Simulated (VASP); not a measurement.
# BiS in VASP: settings compared, part 2 of 2

VASP 6.6.1. The steps go on from the part before.

### 3 Single point, PBE (28.05 Å³/atom)

This run uses another cell than the first one, of 28.05 Å³/atom.

File INCAR:

```
PREC = Accurate
ENCUT = 520
EDIFF = 1E-6
ISMEAR = -1
SIGMA = 0.05
LREAL = False
LASPH = True
NELM = 60
ALGO = Normal
ISIF = 2
LWAVE = False
LCHARG = False
GGA = PE
NBANDS = 18
```

File KPOINTS:

```
regular mesh
0
Gamma
  8 8 8
```

File POSCAR:

```
BiS
1.0
    2.1370276171      1.2338134654      3.5465518083
   -2.1370276171      1.2338134654      3.5465518083
    0.0000000000     -2.4676269409      3.5465518083
Bi S
1 1
Direct
    0.0000000000      0.0000000000      0.0000000000
    0.5000000000      0.5000000000      0.5000000000
```

Potentials or basis: VASP PAW PBE potentials, release 64 (Bi_d, S).

The run is started by

```bash
cat potpaw_PBE.64/Bi_d/POTCAR potpaw_PBE.64/S/POTCAR > POTCAR
mpirun -np 1 vasp_std > vasp.out
```

It took 41 s on 1 thread of Intel Xeon Platinum 8488C (Sapphire Rapids), shared host; peak memory 0.21 GiB.

The run converged. Its results:

* Free energy: -8.1100 eV
* Pressure: -3.4 GPa
* Band gap on the k mesh: zero (an odd number of electrons rules out a gap without spin polarisation)

Stress tensor (GPa, compression positive):
```
-3.51  0.00  0.00
 0.00 -3.51  0.00
 0.00  0.00 -3.11
```

Levels at points of the mesh, in eV from the Fermi level:
```tsv
k point	band 7	band 8	band 9	band 10	band 11	band 12	band 13	band 14
(0.00, 0.00, 0.00)	-9.05	-3.21	-3.09	-3.09	2.48	2.48	2.51	5.34
(0.50, 0.00, 0.00)	-11.43	-2.76	-2.72	-1.95	-1.37	-0.21	-0.16	7.12
(0.50, 0.50, 0.00)	-10.40	-6.02	-4.44	-4.34	2.77	3.17	3.18	3.52
(0.50, 0.50, 0.50)	-11.49	-2.69	-2.69	-1.88	-1.27	-0.08	-0.08	7.09
```

Caveat: the cell stands under tension; spin-orbit coupling is left out, which moves the levels of the heavy elements.

### 4 Single point, PBE (28.59 Å³/atom)

This run uses another cell than the first one, of 28.59 Å³/atom.

File INCAR:

```
ALGO     = Normal         # electronic algorithm
EDIFF    = 1E-7           # SCF threshold, eV
ENCUT    = 520            # plane-wave cutoff, eV
GGA      = PE             # functional
ISIF     = 2              # what is computed and relaxed
ISMEAR   = -1             # smearing method
LASPH    = T              # aspherical terms in the spheres
LCHARG   = F              # write CHGCAR
LREAL    = F              # projectors in reciprocal space
LWAVE    = F              # write WAVECAR
NBANDS   = 18             # bands
NELM     = 100            # most SCF steps
PREC     = Accurate       # precision mode
SIGMA    = 0.05           # smearing width, eV
```

File KPOINTS:

```
k-points
0
Gamma
  8 8 8
```

File POSCAR:

```
BiS
1.0
    2.1506396250      1.2416723618      3.5691419193
   -2.1506396250      1.2416723618      3.5691419193
    0.0000000000     -2.4833447337      3.5691419193
Bi S
1 1
Direct
    0.0000000000      0.0000000000      0.0000000000
    0.5000000000      0.5000000000      0.5000000000
```

The run is started by

```bash
cat potpaw_PBE.64/Bi_d/POTCAR potpaw_PBE.64/S/POTCAR > POTCAR
mpirun -np 1 vasp_std > vasp.out
```

Wall time 46 s (1 thread of Intel Xeon Platinum 8488C (Sapphire Rapids), shared host); peak memory 0.21 GiB.

It converged, with:

- Free energy: -8.0848 eV
- Pressure: -4.2 GPa
- Band gap on the k mesh: zero (an odd number of electrons rules out a gap without spin polarisation)

Stress tensor (GPa, compression positive):
```
-4.32  0.00  0.00
 0.00 -4.32  0.00
 0.00  0.00 -3.99
```

Levels at points of the mesh, in eV from the Fermi level:
| k point | band 8 | band 9 | band 10 | band 11 | band 12 | band 13 |
| --- | --- | --- | --- | --- | --- | --- |
| (0.00, 0.00, 0.00) | -3.14 | -3.03 | -3.03 | 2.42 | 2.42 | 2.45 |
| (0.50, 0.00, 0.00) | -2.70 | -2.66 | -1.95 | -1.34 | -0.20 | -0.14 |
| (0.50, 0.50, 0.00) | -5.89 | -4.34 | -4.24 | 2.84 | 3.08 | 3.09 |
| (0.50, 0.50, 0.50) | -2.63 | -2.63 | -1.88 | -1.25 | -0.07 | -0.07 |

Caveat: the cell stands under tension; spin-orbit coupling is left out, which moves the levels of the heavy elements.

### 5 Single point, PBE (atoms moved at random)

File INCAR:

```
SYSTEM = BiS
PREC = Accurate
ENCUT = 520
EDIFF = 1E-6
ISMEAR = -1
SIGMA = 0.05
LREAL = .False.
LASPH = .True.
NELM = 60
ALGO = Normal
ISIF = 2
LWAVE = .False.
LCHARG = .False.
GGA = PE
NBANDS = 18
```

File KPOINTS:

```
regular mesh
0
Gamma
  8 8 8
  0 0 0
```

File POSCAR:

```
BiS
1.0
    2.1092708700      1.2177881000      3.5004874800
   -2.1092708700      1.2177881000      3.5004874800
    0.0000000000     -2.4355762100      3.5004874800
Bi S
1 1
Direct
    0.0088900000      0.0018010000      0.0009600000
    0.5139440000      0.4840650000      0.5063980000
```

The run is started by

```bash
cat potpaw_PBE.64/Bi_d/POTCAR potpaw_PBE.64/S/POTCAR > POTCAR
mpirun -np 1 vasp_std > vasp.out
```

Wall time 2.5 min (1 thread of Intel Xeon Platinum 8488C (Sapphire Rapids), shared host); peak memory 0.35 GiB.

It converged, with:

* Free energy: -8.1395 eV
* Pressure: -1.3 GPa
* Largest force: 0.070 eV/Å
* Band gap on the k mesh: zero (an odd number of electrons rules out a gap without spin polarisation)

Forces on the atoms (eV/Å):
```
Bi   0.052 -0.031 -0.034
S   -0.052  0.031  0.034
```

Stress tensor (GPa, compression positive):
```
-1.53  0.05  0.02
 0.05 -1.47 -0.01
 0.02 -0.01 -0.96
```

Levels at points of the mesh, in eV from the Fermi level:
| k point | band 8 | band 9 | band 10 | band 11 | band 12 | band 13 |
| --- | --- | --- | --- | --- | --- | --- |
| (0.00, 0.00, 0.00) | -3.37 | -3.25 | -3.23 | 2.59 | 2.61 | 2.63 |
| (0.50, 0.00, 0.00) | -2.91 | -2.86 | -1.94 | -1.41 | -0.24 | -0.18 |
| (0.00, 0.50, 0.00) | -2.90 | -2.86 | -1.98 | -1.38 | -0.26 | -0.19 |
| (0.00, 0.00, 0.50) | -2.91 | -2.86 | -1.94 | -1.41 | -0.24 | -0.18 |
| (0.50, 0.50, 0.00) | -6.31 | -4.65 | -4.54 | 2.56 | 3.36 | 3.40 |
| (0.50, 0.00, 0.50) | -6.31 | -4.64 | -4.55 | 2.55 | 3.35 | 3.42 |
| (0.00, 0.50, 0.50) | -6.31 | -4.65 | -4.54 | 2.56 | 3.36 | 3.41 |
| (0.50, 0.50, 0.50) | -2.83 | -2.82 | -1.87 | -1.30 | -0.11 | -0.10 |

Caveat: the cell differs from its parent crystal (atoms moved at random); spin-orbit coupling is left out, which moves the levels of the heavy elements.

### 6 Single point, PBEsol-based screened hybrid with 25 % exact exchange

This run uses another cell than the first one, of 24.91 Å³/atom.

File POSCAR:

```
BiS
1.0
    2.0465602047      1.1815820835      3.4341555436
   -2.0465602047      1.1815820835      3.4341555436
    0.0000000000     -2.3631641719      3.4341555419
Bi S
1 1
Direct
    0.0000000000      0.0000000000      0.0000000000
    0.5000000000      0.5000000000      0.5000000000
```

File INCAR.step1:

```
SYSTEM = BiS
PREC = Accurate
ENCUT = 520
EDIFF = 1E-5
ISMEAR = -1
SIGMA = 0.05
LREAL = .FALSE.
LASPH = .TRUE.
NELM = 80
ALGO = Normal
ISIF = 2
LWAVE = .TRUE.
LCHARG = .FALSE.
GGA = PE
NBANDS = 18
```

File INCAR.step2:

```
SYSTEM = BiS
PREC = Accurate
ENCUT = 520
EDIFF = 1E-6
ISMEAR = -1
SIGMA = 0.05
LREAL = .FALSE.
LASPH = .TRUE.
NELM = 80
ALGO = Normal
ISIF = 2
LWAVE = .FALSE.
LCHARG = .FALSE.
GGA = PS
LHFCALC = .TRUE.
AEXX = 0.25
HFSCREEN = 0.207
PRECFOCK = Normal
ISTART = 1
NBANDS = 18
```

File KPOINTS:

```
Automatic mesh
0
G
  4 4 4
  0 0 0
```

Potentials or basis: VASP PAW PBE potentials, release 64 (Bi_d, S).

The run is started by

```bash
cat potpaw_PBE.64/Bi_d/POTCAR potpaw_PBE.64/S/POTCAR > POTCAR
cp INCAR.step1 INCAR
mpirun -np 1 vasp_std > vasp.out
cp INCAR.step2 INCAR
mpirun -np 1 vasp_std > vasp.out
```

Run time: 13 min. Hardware: 1 thread of Intel Xeon Platinum 8488C (Sapphire Rapids), shared host; peak memory 0.28 GiB.

Results (log left out):

| Item | Value |
| --- | --- |
| Free energy | -10.2929 eV |
| Pressure | -0.1 GPa |
| Band gap on the k mesh | zero (an odd number of electrons rules out a gap without spin polarisation) |

Levels at points of the mesh, in eV from the Fermi level:
```tsv
k point	band 8	band 9	band 10	band 11	band 12	band 13
(0.00, 0.00, 0.00)	-4.52	-4.26	-4.26	3.21	3.21	3.26
(0.50, 0.00, 0.00)	-3.91	-3.81	-2.32	-1.80	-0.53	-0.42
(0.50, 0.50, 0.00)	-8.07	-6.09	-5.88	2.37	4.09	4.10
(0.50, 0.50, 0.50)	-3.75	-3.75	-2.15	-1.56	-0.25	-0.25
```

Caveat: the k points lie up to 0.47 Å⁻¹ apart, too coarse for converged energies and pressures of a metal; the PAW data sets were made with another functional, which shifts forces and pressure a little; spin-orbit coupling is left out, which moves the levels of the heavy elements.

### 7 Summary

| level | cell | k mesh | grid for exact exchange (PRECFOCK) | share of exact exchange | screening parameter | gap on the mesh (eV) | pressure (GPa) |
| --- | --- | --- | --- | --- | --- | --- | --- |
| PBE | a = 4.293 Å, angles 59.3°, 2 atoms, atomic positions A | 8 × 8 × 8 | - | - | - | none | -2.4 |
| PBE | a = 4.321 Å, angles 59.3°, 2 atoms, atomic positions A | 8 × 8 × 8 | - | - | - | none | -3.4 |
| PBE | a = 4.348 Å, angles 59.3°, 2 atoms, atomic positions A | 8 × 8 × 8 | - | - | - | none | -4.2 |
| PBE | a = 4.264 Å, angles 59.3°, 2 atoms, atomic positions B | 8 × 8 × 8 | - | - | - | none | -1.3 |
| PBEsol-based screened hybrid with 25 % exact exchange | a = 4.169 Å, angles 58.8°, 2 atoms, atomic positions A | 4 × 4 × 4 | Normal | 0.25 | 0.207 1/Å | none | -0.1 |

Alike in all rows: task single point; potentials or basis VASP PAW PBE potentials, release 64 (Bi_d, S); no spin polarisation; cutoff (eV) 520; smearing fermi-dirac 0.05 eV.

Caveats: some runs use coarse meshes; spin-orbit coupling is left out, which moves the levels of the heavy elements; the cell stands under tension (at least some runs); the PAW data sets were made with another functional, which shifts forces and pressure a little (at least some runs).

Absolute energies hang on the potentials; compare differences alone.
